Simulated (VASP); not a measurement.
Input of a VASP 6.6.1 run:

INCAR

```
SYSTEM = MgSi
PREC     = Accurate       ! precision mode
ENCUT    = 520            ! plane-wave cutoff, eV
EDIFF    = 1E-7           ! SCF threshold, eV
ISMEAR   = 1              ! smearing method
SIGMA    = 0.1            ! smearing width, eV
LREAL    = .FALSE.        ! projectors in reciprocal space
LASPH    = .TRUE.         ! aspherical terms in the spheres
NELM     = 100            ! most SCF steps
ALGO     = Normal         ! electronic algorithm
ISIF     = 2              ! what is computed and relaxed
LWAVE    = .FALSE.        ! write WAVECAR
LCHARG   = .FALSE.        ! write CHGCAR
GGA      = PS             ! functional
NBANDS   = 10             ! bands
```

The input KPOINTS:

```
Automatic mesh
0
G
  7 7 5
  0 0 0
```

The input POSCAR:

```
MgSi
1.0
    2.9120700000     -0.0222400000     -0.0116100000
   -0.0222400000      2.9116100000     -0.0009500000
   -0.0163700000     -0.0013400000      4.0668600000
Mg Si
1 1
Direct
    0.0639900000      0.9788700000      0.9916700000
    0.5234544671      0.4966395051      0.4794664243
```

Potentials or basis: VASP PAW PBE potentials, release 64 (Mg, Si).

The run is started by

```sh
$ cat potpaw_PBE.64/Mg/POTCAR potpaw_PBE.64/Si/POTCAR > POTCAR
$ mpirun -np 1 vasp_std > vasp.out
```

(1) Predict the band gap on the k mesh.

(2) What does it give for the pressure?

(3) What does it give for the largest force?

Answers

(1) zero (band 3 reaches 10.76 eV, above the bottom of band 4 at 4.81 eV).

(2) -1.3 GPa.

(3) 0.327 eV/Å.

Caveat: the PAW data sets were made with another functional, which shifts forces and pressure a little.

The PBEsol single point behind this (2 atoms in its input) took 14 s (wall time) on one MPI rank of Intel Xeon 6975P-C. The host was shared with other jobs, which can slow a run.
